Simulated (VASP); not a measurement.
Mg2Si, 3 atoms in the cell. The typed cell holds 3 atoms: a = 4.483 Å, b = 4.483 Å, c = 4.483 Å, α = 60.00°, β = 60.00°, γ = 60.00°. 

| Property | Result |
| --- | --- |
| Program | VASP 6.6.1 |
| Task | single point |
| Functional | PBE |
| Potentials or basis | VASP PAW PBE potentials, release 64 (Mg, Si) |
| Cutoff | 520 eV |
| k mesh | 2 × 2 × 2, shifted |
| Occupations | gaussian, width 0.1 eV |
| Spin | no spin polarisation |
| Dipole correction | no |
| Further INCAR settings | ALGO = Normal; EDIFF = 1e-06; NBANDS = 11 |

Potentials or basis: VASP PAW PBE potentials, release 64 (Mg, Si).

Run with:

```sh
$ cat potpaw_PBE.64/Mg/POTCAR potpaw_PBE.64/Si/POTCAR > POTCAR
$ mpirun -np 1 vasp_std > vasp.out
```

Hardware: 1 thread of Intel Xeon 8259CL, with other jobs on the host.

Problem. How long does it take, and how much memory?

Solution. Wall time 3.3 min on 1 thread of Intel Xeon 8259CL, with other jobs on the host, peak memory 0.3 GiB. Counts: scf iterations 13, k points 192.
